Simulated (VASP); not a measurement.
# Al15CuN16 (a cell with a defect) in VASP: further runs, part 2 of 2

VASP 6.6.1.

## 3. Single point, LDA

File INCAR:

```
PREC = Accurate
ENCUT = 520
EDIFF = 1E-6
ISMEAR = -1
SIGMA = 0.01
LREAL = Auto
LASPH = True
NELM = 120
ALGO = Normal
ISIF = 2
LWAVE = False
LCHARG = False
GGA = CA
NELECT = 138.0
NBANDS = 90
GGA_COMPAT = False
```

File KPOINTS:

```
Automatic mesh
0
Gamma
  1 1 1
  0.25 0.25 0.25
```

File POSCAR:

```
Al15CuN16
1.0
    6.2595139128      0.0000000578      0.0000000000
   -3.1297570064      5.4208980350      0.0000000000
    0.0000000000      0.0000000000     10.0348065929
Al Cu N
15 1 16
Direct
    0.3334810138      0.1665371335      0.2536688740
    0.3335292715      0.1665980544      0.7471977649
    0.1672670329      0.3325851675      0.9931492140
    0.3338240218      0.6635935012      0.2530129535
    0.1730379275      0.8357167072      0.4961409501
    0.3326929791      0.6639102185      0.7471441203
    0.1678875060      0.8331676285      0.9999017625
    0.8361921187      0.1660006541      0.2530406766
    0.6646962404      0.3274219964      0.4961468031
    0.8361001671      0.1672603871      0.7471348695
    0.6669032410      0.3320533430      0.9998631987
    0.8345964886      0.6654231163      0.2508558624
    0.6656567970      0.8346771391      0.4963590340
    0.8340734635      0.6659878707      0.7463275951
    0.6669016938      0.8329993221      0.9993728574
    0.1629440787      0.3372925033      0.5090036198
    0.3404777575      0.1599327840      0.4358106786
    0.1689970559      0.3307808111      0.1838554492
    0.3352844220      0.1645619110      0.9399217868
    0.1686419923      0.3314863854      0.7146800183
    0.3450311399      0.6876551123      0.4348272603
    0.1669773187      0.8300459166      0.1871221428
    0.3349929011      0.6721280711      0.9401004440
    0.1686327578      0.8318572703      0.6896318967
    0.8126935362      0.1552810504      0.4348898262
    0.6701102758      0.3330744268      0.1870699759
    0.8275890910      0.1646173362      0.9399697169
    0.6682500338      0.3313771201      0.6896217058
    0.8335905192      0.6667466278      0.4388347558
    0.6700116561      0.8298817520      0.1865203940
    0.8327385268      0.6669558592      0.9374407501
    0.6682550344      0.8316444600      0.6904261680
```

Potentials or basis: VASP PAW LDA potentials, release 64 (Al, Cu, N).

Started as:

```bash
$ cat potpaw_LDA.64/Al/POTCAR potpaw_LDA.64/Cu/POTCAR potpaw_LDA.64/N/POTCAR > POTCAR
$ mpirun -np 1 vasp_std > vasp.out
```

OUTCAR:

```text
PREC = Accurate
   ENCUT = 520
   EDIFF = 1E-6
   ISMEAR = -1
   LREAL = Auto
   LASPH = True
   NELM = 120
   ISIF = 2
   GGA = CA
   NELECT = 138.0

 ion  position               nearest neighbor table
   1  0.333  0.167  0.254-  17 1.83  18 1.91  22 1.94  26 1.94   5 3.02   9 3.02   4 3.11   8 3.11
                             7 3.12  11 3.12  12 3.13  12 3.13   8 3.15   4 3.15   3 3.17
   2  0.334  0.167  0.747-  20 1.82  28 1.90  24 1.90  19 1.93  16 3.02   3 3.06   5 3.09   9 3.09
                            11 3.11   7 3.11   6 3.12  10 3.12  14 3.13  14 3.13  10 3.14   6 3.14
   3  0.167  0.333  0.993-  19 1.90  18 1.91  23 1.92  27 1.92  10 3.05   6 3.05   2 3.06   7 3.13
                            11 3.13  15 3.13  15 3.13  11 3.13   7 3.13   4 3.17   8 3.17   1 3.17
   4  0.334  0.664  0.253-  21 1.83  22 1.92  18 1.93  30 1.94  13 3.03   5 3.03   1 3.11   8 3.11
                            15 3.12   7 3.12  12 3.13  12 3.13   8 3.14   1 3.15   3 3.17
   5  0.173  0.836  0.496-  21 1.84  17 1.86  29 1.93  24 1.94   1 3.02   4 3.03  12 3.07   9 3.08
                            13 3.09   2 3.09   6 3.09  14 3.11  13 3.17   9 3.18
   6  0.333  0.664  0.747-  20 1.83  24 1.89  32 1.91  23 1.94  16 2.97   3 3.05   5 3.09  13 3.10
                            10 3.11  15 3.11   2 3.12   7 3.12  14 3.13  14 3.13   2 3.14  10 3.15
   7  0.168  0.833  1.000-  23 1.88  22 1.88  19 1.89  31 1.92  12 3.10   2 3.11   6 3.12  14 3.12
                             1 3.12  11 3.12   4 3.12  15 3.12   3 3.13   3 3.13  15 3.14  11 3.14
   8  0.836  0.166  0.253-  25 1.83  26 1.92  18 1.93  30 1.94  13 3.03   9 3.03   1 3.11   4 3.11
                            15 3.12  11 3.12  12 3.13  12 3.13   4 3.14   1 3.15   3 3.17
   9  0.665  0.327  0.496-  25 1.84  17 1.86  29 1.93  28 1.94   1 3.02   8 3.03  12 3.07   5 3.08
                            13 3.09   2 3.09  10 3.09  14 3.11  13 3.17   5 3.18
  10  0.836  0.167  0.747-  20 1.83  28 1.89  32 1.91  27 1.94  16 2.98   3 3.05   9 3.09  13 3.10
                             6 3.11  15 3.11   2 3.12  11 3.12  14 3.13  14 3.13   2 3.14   6 3.15
  11  0.667  0.332  1.000-  27 1.88  26 1.88  19 1.90  31 1.92  12 3.10   2 3.11  10 3.12  14 3.12
                             1 3.12   7 3.12  15 3.12   8 3.12   3 3.13   3 3.13  15 3.14   7 3.14
  12  0.835  0.665  0.251-  29 1.89  30 1.90  22 1.91  26 1.91   9 3.07   5 3.07  13 3.07   7 3.10
                            11 3.10  15 3.11   8 3.13   4 3.13   1 3.13   1 3.13   4 3.13   8 3.13
  13  0.666  0.835  0.496-  25 1.85  21 1.85  29 1.91  32 1.95   8 3.03   4 3.03  12 3.07   5 3.09
                             9 3.09  10 3.10   6 3.10  14 3.10   9 3.17   5 3.17
[... 238 lines left out ...]

 Free energy of the ion-electron system (eV)
  ---------------------------------------------------
  ext. energy  EPLUGINS =         0.00000000
  ---------------------------------------------------
  free energy    TOTEN  =      -245.67065050 eV

  energy without entropy =     -245.67065050  energy(sigma->0) =     -245.67065050

 E-fermi :   8.1543     XC(G=0): -11.3011

 val. band max:        7.9104217935   @ k =   0.2500   0.5000   0.2500
 cond. band min:      10.8119822741   @ k =   0.2500   0.5000   0.2500
 fundamental gap:      2.9015604806
 Fermi energy:         8.1543043485

 k-point     1 :       0.2500    0.2500    0.2500
  band No.  band energies     occupation
      1      -8.9727      2.00000
      2      -8.3908      2.00000
      3      -8.3541      2.00000
      4      -8.2748      2.00000
      5      -7.8702      2.00000
      6      -7.7432      2.00000
[... 493 lines left out ...]
     80      12.5740      0.00000
     81      12.6968      0.00000
 [bands above 81 left out]

------------------------ aborting loop because EDIFF is reached ----------------------------------------

  FORCE on cell =-STRESS in cart. coord.  units (eV):
  Direction    XX          YY          ZZ          XY          YZ          ZX
  --------------------------------------------------------------------------------------
  -------------------------------------------------------------------------------------
  Total        4.9171962      3.3170448     14.2165980     -1.4488676     -0.0432440      0.0665946
  in kB       23.1370117     15.6077773     66.8937294     -6.8173946     -0.2034771      0.3133491
  external PRESSURE =      35.2128395 kB  Pullay stress =       0.0000000 kB

 VOLUME and BASIS-vectors are now :
 -----------------------------------------------------------------------------
  energy-cutoff  :      520.00
  volume of cell :      340.50
      direct lattice vectors                 reciprocal lattice vectors
     6.259513913  0.000000058  0.000000000     0.159756813  0.092235641  0.000000000
    -3.129757006  5.420898035  0.000000000    -0.000000002  0.184471279  0.000000000
     0.000000000  0.000000000 10.034806593     0.000000000  0.000000000  0.099653141

 POSITION                                       TOTAL-FORCE (eV/Angst)
 -----------------------------------------------------------------------------------
      1.56621      0.90278      2.54552         0.096045     -0.051087      0.025763
      1.56632      0.90311      7.49799         0.105575     -0.063186      0.019666
      0.00610      1.80291      9.96606        -0.114387      0.061439      0.026916
      0.01269      3.59727      2.53894         0.088699     -0.050057      0.029275
     -1.53246      4.53034      4.97868        -0.092262      0.123377     -0.033284
      0.00462      3.59899      7.49745         0.126022     -0.090075      0.029910
[... 24 lines left out ...]
      3.12513      3.61550      9.40704         0.167416     -0.082078     -0.005012
      1.58011      4.50826      6.92829        -0.158858      0.099111     -0.088930
 -----------------------------------------------------------------------------------
    total drift:                                0.009137     -0.004875      0.000883

  FREE ENERGIE OF THE ION-ELECTRON SYSTEM (eV)
  ---------------------------------------------------
  free  energy   TOTEN  =      -245.6706505025 eV

  energy  without entropy=     -245.6706505025  energy(sigma->0) =     -245.67065050
```

stdout:

```text
POSCAR found type information on POSCAR AlCuN
 POSCAR found :  3 types and      32 ions
 scaLAPACK will be used
 LDA part: xc-table for (Slater(with rela. corr.)+CA(PZ))
 , standard interpolation
 POSCAR, INCAR and KPOINTS ok, starting setup
 FFT: planning ... GRIDC
 FFT: planning ... GRID_SOFT
 FFT: planning ... GRID
 WAVECAR not read
 entering main loop
 the old and the new charge density differ
 old charge density:   136.00000 new  138.00000
    0.359E+01
```

Run time: 7.4 min. Hardware: 1 thread of Intel Xeon 8481C, shared host; peak memory 0.41 GiB.

What came out:

```
Free energy   : -245.6707 eV
Largest force : 0.313 eV/Å
```

Forces on the atoms (eV/Å):
```
Al   0.096 -0.051  0.026
Al   0.106 -0.063  0.020
Al  -0.114  0.061  0.027
Al   0.089 -0.050  0.029
Al  -0.092  0.123 -0.033
Al   0.126 -0.090  0.030
Al  -0.103  0.066  0.014
Al   0.095 -0.046  0.029
Al  -0.153  0.005 -0.033
Al   0.147 -0.064  0.022
Al  -0.121  0.043  0.013
Al   0.093 -0.051  0.006
Al  -0.090  0.044  0.050
Al   0.119 -0.073  0.023
Al  -0.117  0.055  0.019
Cu   0.057 -0.030 -0.043
N    0.073 -0.044  0.118
N   -0.170  0.101 -0.004
N    0.180 -0.095  0.015
N   -0.216  0.115 -0.195
N    0.010 -0.241  0.024
N   -0.156  0.078 -0.017
N    0.183 -0.110 -0.046
N   -0.151  0.083  0.026
N    0.208  0.113  0.017
N   -0.156  0.090 -0.011
N    0.193 -0.082 -0.030
N   -0.150  0.097  0.028
N    0.143 -0.081 -0.029
N   -0.137  0.079  0.002
N    0.167 -0.082 -0.005
N   -0.159  0.099 -0.089
```

Caveat: the k points lie up to 0.58 Å⁻¹ apart; the cell carries a net charge on a neutralising background, which shifts energy and pressure; the cell is charged against a uniform background, so pressure and absolute levels hang on convention.

## 4. Single point, PBE, collinear spin

File INCAR:

```
SYSTEM = Al15CuN16
PREC     = Accurate       ! precision mode
ENCUT    = 520            ! plane-wave cutoff, eV
EDIFF    = 1E-6           ! SCF threshold, eV
ISMEAR   = -1             ! smearing method
SIGMA    = 0.01           ! smearing width, eV
LREAL    = Auto         
LASPH    = .True.         ! aspherical terms in the spheres
NELM     = 200            ! most SCF steps
ALGO     = Normal         ! electronic algorithm
ISIF     = 2              ! what is computed and relaxed
LWAVE    = .False.        ! write WAVECAR
LCHARG   = .False.        ! write CHGCAR
ISPIN    = 2              ! spin polarisation
MAGMOM   = 0 0 0 0 0 0 0 0 0 0 0 0 0 0 0 0.42 0.21 0 0 0.02 0.12 0 0 0 0.12 0 0 0 0 0 0 0 ! initial moments
LORBIT   = 11             ! projections on sites
NUPDOWN  = 1.0            ! fixed moment
LMAXMIX  = 4              ! l up to which the mixer works
GGA      = PE             ! functional
NBANDS   = 94             ! bands
NELECT   = 137.0        
GGA_COMPAT= .False.
```

File KPOINTS:

```
regular mesh
0
Gamma
  1 1 1
  0 0 0
```

File POSCAR:

```
Al15CuN16
1.0
    6.2595139128      0.0000000578      0.0000000000
   -3.1297570064      5.4208980350      0.0000000000
    0.0000000000      0.0000000000     10.0348065929
Al Cu N
15 1 16
Direct
    0.3310835992      0.1670806734      0.2506137803
    0.3340574380      0.1648852781      0.7504675522
    0.1662750846      0.3326374107      0.9967790672
    0.3319362716      0.6660529289      0.2511827873
    0.1663862351      0.8332648226      0.4990686488
    0.3334312548      0.6640501849      0.7496197955
    0.1658598668      0.8326538000      1.0004057826
    0.8323638282      0.1664431461      0.2510250831
    0.6653379923      0.3323736125      0.4989803620
    0.8351499460      0.1657358353      0.7495125609
    0.6659911141      0.3328340472      1.0003725115
    0.8319614106      0.6664055971      0.2507722291
    0.6633675970      0.8355119284      0.4982246038
    0.8331096328      0.6657918993      0.7485086232
    0.6658264200      0.8329303466      0.9999343184
    0.1630109613      0.3345803739      0.5047241666
    0.3353059044      0.1630210832      0.4380119651
    0.1665295816      0.3318876037      0.1867903972
    0.3333504399      0.1653660394      0.9411526132
    0.1697985573      0.3297694627      0.7062961470
    0.3396221295      0.6847062987      0.4355102920
    0.1650080853      0.8313245740      0.1885454341
    0.3326615103      0.6698949275      0.9406479473
    0.1678133092      0.8304090785      0.6902699654
    0.8139187916      0.1590812738      0.4352776604
    0.6669419960      0.3331674656      0.1885407878
    0.8289622920      0.1662209954      0.9405735904
    0.6685602015      0.3311085223      0.6901613374
    0.8304659270      0.6682088770      0.4399265234
    0.6673972595      0.8309051632      0.1877708973
    0.8314059859      0.6671678012      0.9387597226
    0.6676377036      0.8313894078      0.6904945299
```

Potentials or basis: VASP PAW PBE potentials, release 64 (Al, Cu, N).

Started as:

```bash
$ cat potpaw_PBE.64/Al/POTCAR potpaw_PBE.64/Cu/POTCAR potpaw_PBE.64/N/POTCAR > POTCAR
$ mpirun -np 1 vasp_gam > vasp.out
```

Wall time 5.5 min (1 thread of Intel Xeon 8481C, shared host); peak memory 0.58 GiB.

The run converged. Its results:

```
Free energy                                           : -215.9296 eV
Largest force                                         : 1.264 eV/Å
Net moment                                            : 1.00 μB per cell
Site moments                                          : Al -0.00, +0.00 (each value once); Cu +0.40; N +0.18, +0.00, +0.01, +0.10, -0.00, +0.11 (each value once) μB
Valence electrons inside the program's atomic spheres : Al 0.79, 0.80, 0.78 (each value once); Cu 10.01; N 3.82, 3.87, 3.89, 3.86, 3.88, 3.85 (each value once)
```

Forces on the atoms (eV/Å):
```
Al   0.205 -0.110 -0.505
Al  -0.033  0.019 -0.426
Al  -0.153  0.077 -0.560
Al   0.119 -0.008 -0.649
Al  -0.327  0.053 -0.174
Al   0.081 -0.288 -0.367
Al  -0.065  0.071 -0.458
Al   0.064 -0.101 -0.681
Al  -0.231  0.276 -0.161
Al   0.300  0.070 -0.354
Al  -0.091  0.012 -0.453
Al   0.109 -0.067 -0.595
Al   0.113 -0.095 -0.126
Al   0.141 -0.079 -0.390
Al  -0.164  0.096 -0.455
Cu  -0.095  0.082  0.230
N    0.733 -0.429 -0.129
N   -0.188  0.112  0.415
N    0.200 -0.117  0.481
N   -0.376  0.195  1.191
N    0.177  0.353  0.084
N   -0.242  0.058  0.463
N    0.195 -0.080  0.456
N   -0.158  0.099  0.289
N   -0.209 -0.338  0.091
N   -0.173  0.193  0.465
N    0.172 -0.130  0.457
N   -0.163  0.080  0.284
N    0.196 -0.112  0.570
N   -0.094  0.063  0.493
N    0.172 -0.092  0.324
N   -0.215  0.135  0.190
```

Caveat: the k points lie up to 1.16 Å⁻¹ apart, too coarse for converged energies, forces and pressures; the cell carries a net charge on a neutralising background, which shifts energy and pressure; the cell is charged against a uniform background, so pressure and absolute levels hang on convention; the total moment is fixed, so each spin has its own Fermi level and the state may be an excited one.
